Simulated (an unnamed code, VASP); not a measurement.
HfO2: VASP beside the unnamed code

POSCAR

```
HfO2
1.0
    3.0959384661      0.0000000000      0.0000000000
   -1.5479692331      2.7884078146      0.0000000000
    0.0000000000      0.0000000000     29.6840926408
Hf O
1 2
Direct
    0.3331928555      0.6663857109      0.3031926934
    0.6667369056      0.3334738112      0.3417605403
    0.6667369056      0.3334738112      0.2646248466
```

The input INCAR.step1:

```
SYSTEM = HfO2
ALGO = Normal ; DIPOL = 0.5 0.5 0.303
EDIFF = 1E-5 ; ENCUT = 520
GGA = PE ; IDIPOL = 3
ISIF = 2 ; ISMEAR = 0
LASPH = .TRUE. ; LCHARG = .FALSE.
LDIPOL = .TRUE. ; LREAL = .FALSE.
LWAVE = .TRUE. ; NBANDS = 18
NELM = 80 ; PREC = Accurate
SIGMA = 0.01
```

The input INCAR.step2:

```
SYSTEM = HfO2
ALGO = Normal ; DIPOL = 0.5 0.5 0.303
EDIFF = 1E-7 ; ENCUT = 520
GGA = PE ; HFSCREEN = 0.2079
IDIPOL = 3 ; ISIF = 2
ISMEAR = 0 ; ISTART = 1
LASPH = .TRUE. ; LCHARG = .FALSE.
LDIPOL = .TRUE. ; LHFCALC = .TRUE.
LREAL = .FALSE. ; LWAVE = .FALSE.
NBANDS = 18 ; NELM = 80
PREC = Accurate ; PRECFOCK = Normal
SIGMA = 0.01
```

Contents of KPOINTS:

```
k-points
0
G
  6 6 1
  0 0 0
```

Input for the unnamed code:

```yaml
crystal:
  lattice:
    - [3.0959384661, 0.0, 0.0]
    - [-1.5479692331, 2.7884078146, 0.0]
    - [0.0, 0.0, 29.6840926408]
  atoms:
    - { symbol: Hf, position: [0.3331928555, 0.6663857109, 0.3031926934] }
    - { symbol: O, position: [0.6667369056, 0.3334738112, 0.3417605403] }
    - { symbol: O, position: [0.6667369056, 0.3334738112, 0.2646248466] }
  periodic: [true, true, false]
kpoints:
  mp_grid: { grid: [6, 6, 1] }
  band_path:
    path:
      - [0.0, 0.0, 0.0]
      - [0.5, 0.0, 0.0]
      - [0.3333333333, 0.3333333333, 0.0]
      - [0.2333333333, 0.2333333333, 0.0]
      - [0.333333, -0.166667, 0.0]
      - [0.473958, 0.260417, 0.0]
    npoints: 1
hamiltonian:
  xc: hse06
scf:
  occupations: { method: fixed }
  n_extra_bands: 4
output:
  forces: true
  stress: true
  eigenvalues: true
```

Change from the starting cell: uniaxial_y strain +4.0%.

Alike in both runs: task single point; functional HSE06; k mesh 6 × 6 × 1; no spin polarisation.

|  | VASP | unnamed code |
| --- | --- | --- |
| version | VASP 6.6.1 | unnamed code |
| potentials or method | VASP PAW PBE potentials, release 64 (Hf_pv, O) | plane waves, PAW |
| plane-wave cutoff (eV) | 520 | 420 |
| occupations | gaussian, width 0.01 eV | fixed |
| valence electrons in the cell | 22 | 38 |

```csv
,VASP,unnamed code,unnamed code less VASP
gap on the k mesh at the Fermi level (eV),3.33,3.40,+0.069
rms of the force components (eV/Å),0.184,0.091,-0.0935
```

Atom by atom the forces differ by 0.094 eV/Å (rms over components). VASP's potentials hold 22 valence electrons a cell and the unnamed code's 38, so a difference there can come from the potentials and not from the codes. The unnamed code's warnings: stress exchange threshold loose, stress scf threshold loose.

Spin-orbit coupling is off throughout.

Time and hardware:

|  | VASP | unnamed code |
| --- | --- | --- |
| wall time | not given | 30 s |
| run on | 1 core | 2 threads |
| processor | virtual AMD Turin | AMD EPYC 7R13 (Zen 3) |
| GPUs | none | 1 NVIDIA H100 GPU |
| launch command | `mpirun -np 1 vasp_std > vasp.out` | not recorded |

Each time is that of a single run on a host shared with other jobs, which can slow it. A time includes anything else that the run computed. The unnamed code was a development build.
